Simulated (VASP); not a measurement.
Here is a VASP 6.6.1 calculation.

Contents of INCAR:

```
PREC     = Accurate       # precision mode
ENCUT    = 520            # plane-wave cutoff, eV
EDIFF    = 1E-8           # SCF threshold, eV
ISMEAR   = -1             # smearing method
SIGMA    = 0.03           # smearing width, eV
LREAL    = False          # projectors in reciprocal space
LASPH    = True           # aspherical terms in the spheres
NELM     = 80             # most SCF steps
ALGO     = Normal         # electronic algorithm
ISIF     = 2              # what is computed and relaxed
LWAVE    = False          # write WAVECAR
LCHARG   = False          # write CHGCAR
GGA      = PE             # functional
LEFG     = True         
NBANDS   = 9              # bands
```

KPOINTS

```
regular mesh
0
Gamma
  16 16 16
```

File POSCAR:

```
S
1.0
    0.0000000000      1.9552371800      2.0737168471
    1.9552371800      0.0000000000      2.0737168471
    1.9552371800      1.9552371800      0.0000000000
S
1
Direct
    0.0000000000      0.0000000000      0.0000000000
```

Potentials or basis: VASP PAW PBE potentials, release 64 (S).

Run with:

```console
$ cat potpaw_PBE.64/S/POTCAR > POTCAR
$ mpirun -np 1 vasp_std > vasp.out
```

(1) What does it give for the pressure?

(2) What does it give for the band gap on the k mesh?

Results:

(1) -0.1 GPa.

(2) zero (bands 3 and 4 overlap by 5.84 eV).

Caveat: without QUAD_EFG the Cq values of the log hold for a quadrupole moment of 1 mb, not for the nuclei.

The VASP run behind this needed 74 s of wall time on one MPI rank of AMD EPYC 7R13. The host was shared, so the time is rough.
